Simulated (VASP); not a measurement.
# Na3Ti4Si8O24 (a cell with a defect) in VASP: notebook

Na3Ti4Si8O24 (a cell with a defect) is run at these levels: PBE; tasks: single point.

All numbers are computed with VASP 6.6.1; they aren't measurements. Logs are shortened: lines on timing, memory, paths and dates and some standing lists are left out, and cuts for length are marked.

**1. The cell of the first run**

The cell holds a defect, 39 atoms: a = 7.589 Å, b = 7.589 Å, c = 9.802 Å, α = 63.80°, β = 63.80°, γ = 72.39°.

**2. Single point, PBE**

Input file INCAR:

```
PREC = Accurate ; ENCUT = 520
EDIFF = 1E-6 ; ISMEAR = -1
SIGMA = 0.05 ; LREAL = Auto
LASPH = True ; NELM = 120
ALGO = Normal ; ISIF = 2
LWAVE = False ; LCHARG = False
GGA = PE ; NELECT = 246.0
NBANDS = 148 ; GGA_COMPAT = False
```

Input file KPOINTS:

```
regular mesh
0
Gamma
  1 1 1
```

Input file POSCAR:

```
Na3Ti4Si8O24
1.0
    3.3503070000      4.4817240000      5.1265240000
    3.3503070000     -4.4817240000      5.1265240000
    9.8020500000      0.0000000000      0.0000000000
Na Ti Si O
3 4 8 24
Direct
    0.9360322300      0.3028383966      0.3857869596
    0.5984122399      0.1546321231      0.1430078605
    0.4376034993      0.8615028737      0.8259797516
    0.5014618450      0.6963868337      0.4239459283
    0.9756664592      0.7628019455      0.1448979687
    0.0298187005      0.1983475970      0.9099497408
    0.4634229104      0.3165597836      0.6092723992
    0.2266078460      0.0117798022      0.1783941312
    0.1880499489      0.0281784351      0.5877717959
    0.2855322051      0.4477911930      0.3266807950
    0.2911656051      0.4497652868      0.9268320449
    0.7067959270      0.5346300373      0.6847385906
    0.7281684109      0.5424586260      0.0743935548
    0.7723543490      0.9761598489      0.8437766226
    0.7728694075      0.9557677743      0.4353716569
    0.1878476609      0.9351939946      0.0598207192
    0.2340880366      0.1113897179      0.6967770477
    0.3041465099      0.5237048763      0.4530627477
    0.2719413082      0.3945726884      0.7780896334
    0.4003850445      0.8844621541      0.2450882659
    0.3712680483      0.8448581222      0.5568125013
    0.0805186530      0.5563846367      0.3059644105
    0.1286524989      0.6443469058      0.9683805616
    0.0135996334      1.0217607785      0.3299437122
    0.2561541507      0.2082931044      0.4007181263
    0.4753724731      0.4936466908      0.1518139891
    0.2828352378      0.2463537409      0.0856509057
    0.6853359974      0.4820436930      0.5492544571
    0.7569376534      0.5804207594      0.2122044621
    0.8450064888     -0.0065631303      0.9741082066
    0.7503990044      0.8746592222      0.3166945739
    0.8696542558      0.3818955272      0.7662911331
    0.8571305223      0.3425517575      0.0442250407
    0.5885603870      0.1033899481      0.7882895872
    0.6514267597      0.1661447566      0.4556377927
    0.5019332833      0.5294673305      0.8468933850
    0.7159598191      0.7412848949      0.9196834166
    0.9604162176     -0.0138294075      0.6697214954
    0.7667582285      0.7585247898      0.5953686858
```

Potentials or basis: VASP PAW PBE potentials, release 64 (Na_pv, Ti_sv, Si, O).

Launch:

```sh
cat potpaw_PBE.64/Na_pv/POTCAR potpaw_PBE.64/Ti_sv/POTCAR potpaw_PBE.64/Si/POTCAR potpaw_PBE.64/O/POTCAR > POTCAR
mpirun -np 1 vasp_gam > vasp.out
```

OUTCAR:

```text
PREC = Accurate
   ENCUT = 520
   EDIFF = 1E-6
   ISMEAR = -1
   LREAL = Auto
   LASPH = True
   NELM = 120
   ISIF = 2
   GGA = PE
   NELECT = 246.0

 ion  position               nearest neighbor table
   1  0.936  0.303  0.386-  22 2.17  24 2.28  25 2.37  35 2.37  10 2.90
   2  0.598  0.155  0.143-  30 2.33  33 2.37
   3  0.438  0.862  0.826-  34 2.26  17 2.33  36 2.35
   4  0.501  0.696  0.424-  21 1.85  20 2.00  28 2.12  18 2.13  31 2.25  29 2.42   7 2.67
   5  0.976  0.763  0.145-  22 1.94  23 2.03  16 2.03  31 2.08  30 2.16  29 2.17
   6  0.030  0.198  0.910-  33 1.88  32 2.04  30 2.11  17 2.22  16 2.26  19 2.26
   7  0.463  0.317  0.609-  19 1.85  35 2.06  28 2.12  34 2.15  18 2.15  17 2.31   4 2.67
   8  0.227  0.012  0.178-  20 1.59  24 1.65  16 1.67  27 1.69
   9  0.188  0.028  0.588-  38 1.62  17 1.65  21 1.67  25 1.70  14 3.05  10 3.13
  10  0.286  0.448  0.327-  22 1.58  18 1.65  26 1.65  25 1.68   1 2.90   9 3.13
  11  0.291  0.450  0.927-  36 1.61  27 1.63  23 1.69  19 1.76  12 3.04
  12  0.707  0.535  0.685-  28 1.63  39 1.63  32 1.64  36 1.66  11 3.04  15 3.07
  13  0.728  0.542  0.074-  33 1.61  29 1.61  37 1.61  26 1.81  14 3.08
  14  0.772  0.976  0.844-  34 1.60  38 1.66  30 1.66  37 1.71   9 3.05  13 3.08
  15  0.773  0.956  0.435-  39 1.61  31 1.62  35 1.63  24 1.76  12 3.07
  16  0.188  0.935  0.060-   8 1.67   5 2.03   6 2.26
  17  0.234  0.111  0.697-   9 1.65   6 2.22   7 2.31   3 2.33
  18  0.304  0.524  0.453-  10 1.65   4 2.13   7 2.15
  19  0.272  0.395  0.778-  11 1.76   7 1.85   6 2.26
  20  0.400  0.884  0.245-   8 1.59   4 2.00
  21  0.371  0.845  0.557-   9 1.67   4 1.85
  22  0.081  0.556  0.306-  10 1.58   5 1.94   1 2.17
  23  0.129  0.644  0.968-  11 1.69   5 2.03
  24  0.014  0.022  0.330-   8 1.65  15 1.76   1 2.28
  25  0.256  0.208  0.401-  10 1.68   9 1.70   1 2.37
  26  0.475  0.494  0.152-  10 1.65  13 1.81
  27  0.283  0.246  0.086-  11 1.63   8 1.69
  28  0.685  0.482  0.549-  12 1.63   4 2.12   7 2.12
  29  0.757  0.580  0.212-  13 1.61   5 2.17   4 2.42
  30  0.845  0.993  0.974-  14 1.66   6 2.11   5 2.16   2 2.33
  31  0.750  0.875  0.317-  15 1.62   5 2.08   4 2.25
  32  0.870  0.382  0.766-  12 1.64   6 2.04
  33  0.857  0.343  0.044-  13 1.61   6 1.88   2 2.37
  34  0.589  0.103  0.788-  14 1.60   7 2.15   3 2.26
  35  0.651  0.166  0.456-  15 1.63   7 2.06   1 2.37
  36  0.502  0.529  0.847-  11 1.61  12 1.66   3 2.35
  37  0.716  0.741  0.920-  13 1.61  14 1.71
  38  0.960  0.986  0.670-   9 1.62  14 1.66
  39  0.767  0.759  0.595-  15 1.61  12 1.63

  LATTYP: Found a base centered monoclinic cell.
 ALAT       =    12.2483966815
 B/A-ratio  =     0.7318058219
 C/A-ratio  =     0.8002720891
 COS(beta)  =    -0.5470604990

  Lattice vectors:

 A1 = (  -3.3503070000,  -4.4817240000,  -5.1265240000)
 A2 = (  -3.3503070000,   4.4817240000,  -5.1265240000)
 A3 = (   9.8020500000,   0.0000000000,   0.0000000000)

Analysis of symmetry for initial positions (statically):
=====================================================================
 Subroutine PRICEL returns:
 Original cell was already a primitive cell.

 Routine SETGRP: Setting up the symmetry group for a
 base centered monoclinic supercell.

 Subroutine GETGRP returns: Found  1 space group operations
 (whereof  1 operations were pure point group operations)
 out of a pool of  4 trial point group operations.

The static configuration has the point symmetry C_1 .

Analysis of symmetry for dynamics (positions and initial velocities):
=====================================================================
 Subroutine PRICEL returns:
 Original cell was already a primitive cell.

 Routine SETGRP: Setting up the symmetry group for a
 base centered monoclinic supercell.

 Subroutine GETGRP returns: Found  1 space group operations
 (whereof  1 operations were pure point group operations)
 out of a pool of  4 trial point group operations.

The dynamic configuration has the point symmetry C_1 .

 Subroutine INISYM returns: Found  1 space group operations
[... 42 lines left out ...]
   POTIM  = 0.5000    time-step for ionic-motion
   TEBEG  =    0.0;   TEEND  =   0.0 temperature during run
   PSTRESS=    0.0 pullay stress
   NELECT =     246.0000    total number of electrons
   NUPDOWN=      -1.0000    fix difference up-down
   EMIN   =  10.00;   EMAX   =-10.00  energy-range for DOS
   EFERMI =   0.00;   METHOD = LEGACY
   ISMEAR =    -1;   SIGMA  =   0.05  broadening in eV -4-tet -1-fermi 0-gaus
   EFERMI_NEDOS =   21; number of points for ismear=-14 and -15
   IALGO  =     38    algorithm
   IMIX   =      4    mixing-type and parameters
     AMIX     =   0.40;   BMIX     =  1.00
     AMIX_MAG =   1.60;   BMIX_MAG =  1.00
  volume/ion in A,a.u.               =      11.55        77.94
  Fermi-wavevector in a.u.,A,eV,Ry     =   1.338181  2.528795 24.364339  1.790728
  Thomas-Fermi vector in A             =   2.466672
   LORBIT       =      0    0 simple, 1 ext, 2 COOP (PROOUT), +10 PAW based schemes
   GGA     = PE    functional components
   LHFCALC =     F    Hartree Fock is set to
   AEXX    =    0.0000 exact exchange contribution
   IVDW    =     0    specifies the selected vdW correction
   LEPSILON=     F    determine dielectric tensor
   LRPA    =     F    only Hartree local field effects (RPA)
 non-spin polarized calculation
  energy-cutoff  :      520.00
  volume of cell :      450.42
 maximum number of plane-waves:      6068
   NGX = 29   NGY = 29   NGZ = 37

 number of electron     246.0000008 magnetization

 Free energy of the ion-electron system (eV)
  ---------------------------------------------------
  ext. energy  EPLUGINS =         0.00000000
  ---------------------------------------------------
  free energy    TOTEN  =      -293.77854584 eV

  energy without entropy =     -293.67730889  energy(sigma->0) =     -293.72792736

 E-fermi :   6.3042     XC(G=0): -10.2033

 val. band max:        6.2266783445   @ k =   0.0000   0.0000   0.0000
 cond. band min:       6.3881295713   @ k =   0.0000   0.0000   0.0000
 fundamental gap:      0.1614512267
 Fermi energy:         6.3041601880

 k-point     1 :       0.0000    0.0000    0.0000
  band No.  band energies     occupation
      1     -52.6567      2.00000
      2     -52.5294      2.00000
      3     -52.2365      2.00000
      4     -52.1129      2.00000
      5     -29.2331      2.00000
      6     -29.1598      2.00000
[... 127 lines left out ...]
    134       7.9086      0.00000
    135       8.0401      0.00000
 [bands above 135 left out]

------------------------ aborting loop because EDIFF is reached ----------------------------------------

  FORCE on cell =-STRESS in cart. coord.  units (eV):
  Direction    XX          YY          ZZ          XY          YZ          ZX
  --------------------------------------------------------------------------------------
  -------------------------------------------------------------------------------------
  Total       10.1976567      2.1219559      0.8212892      2.8439141      2.6317958     -2.2164274
  in kB       36.2740426      7.5480004      2.9214045     10.1160751      9.3615499     -7.8840449
  external PRESSURE =      15.5811492 kB  Pullay stress =       0.0000000 kB

 VOLUME and BASIS-vectors are now :
 -----------------------------------------------------------------------------
  energy-cutoff  :      520.00
  volume of cell :      450.42
      direct lattice vectors                 reciprocal lattice vectors
     3.350307000  4.481724000  5.126524000     0.000000000  0.111564211  0.097531973
     3.350307000 -4.481724000  5.126524000     0.000000000 -0.111564211  0.097531973
     9.802050000  0.000000000  0.000000000     0.102019476  0.000000000 -0.066672186

 POSITION                                       TOTAL-FORCE (eV/Angst)
 -----------------------------------------------------------------------------------
      7.93210      2.83780      6.35110        -0.290581     -0.498839     -0.443635
      3.92470      1.98890      3.86050         0.026621     -0.344875     -0.480570
     12.44870     -1.89980      6.65990         0.136473      0.106502     -0.374543
      8.16870     -0.87360      6.14080        -1.883820      0.696626     -0.315409
      7.24470      0.95400      8.91230        -1.340791     -0.264685     -0.436686
      9.68380     -0.75530      1.16970        -2.698681     -0.218031     -0.246165
[... 31 lines left out ...]
     13.08631     -0.11542      9.97922        -0.401613      0.487828      0.815302
     10.94600      0.03690      7.81940         1.004518     -0.669301      0.035801
 -----------------------------------------------------------------------------------
    total drift:                               -0.021676      0.000913      0.034824

  FREE ENERGIE OF THE ION-ELECTRON SYSTEM (eV)
  ---------------------------------------------------
  free  energy   TOTEN  =      -293.7785458374 eV

  energy  without entropy=     -293.6773088894  energy(sigma->0) =     -293.72792736
```

Wall time 4.5 min (1 thread of Intel Xeon 8481C, shared host); peak memory 0.55 GiB.

Results:

```yaml
Free_energy: -293.7785 eV
Largest_force: 3.764 eV/Å
```

Forces in eV/Å, atoms in the order of the input:
```
Na  -0.291 -0.499 -0.444
Na   0.027 -0.345 -0.481
Na   0.136  0.107 -0.375
Ti  -1.884  0.697 -0.315
Ti  -1.341 -0.265 -0.437
Ti  -2.699 -0.218 -0.246
Ti  -1.053  0.855  0.354
Si   0.417 -0.018 -0.401
Si   1.112  1.311  2.543
Si   1.108  0.594  1.017
Si  -1.369 -2.417 -0.318
Si   1.700  2.997  0.343
Si   0.638 -1.938 -2.201
Si  -0.782  0.462 -0.971
Si  -0.091  0.566  2.526
O    0.508 -0.754  1.143
O    0.924 -0.229 -0.327
O    0.494  1.853  0.435
O    3.419 -1.279 -0.914
O   -0.137  0.059  0.577
O    0.244 -1.084 -1.072
O   -1.057 -1.614  0.342
O   -0.117  1.584 -0.434
O    0.078 -0.355 -1.200
O    0.372 -0.045 -0.621
O    0.708  1.317  0.685
O   -0.372  0.111 -0.481
O   -0.348 -0.829 -1.085
O    0.976 -0.334  0.283
O   -0.490 -0.040  0.103
O   -1.210 -0.369 -0.183
O   -1.069 -0.356  0.090
O    0.548  0.576 -0.012
O    0.611 -0.387  0.306
O    0.086  0.390 -0.926
O   -0.551  0.176  0.587
O    0.154 -0.097  1.259
O   -0.402  0.488  0.815
O    1.005 -0.669  0.036
```

Caveat: the k points lie up to 0.93 Å⁻¹ apart, too coarse for converged energies, forces and pressures; the cell carries a net charge on a neutralising background, which shifts energy and pressure; the cell is charged against a uniform background, so pressure and absolute levels hang on convention.

(Part 1 of 2 ends here.)
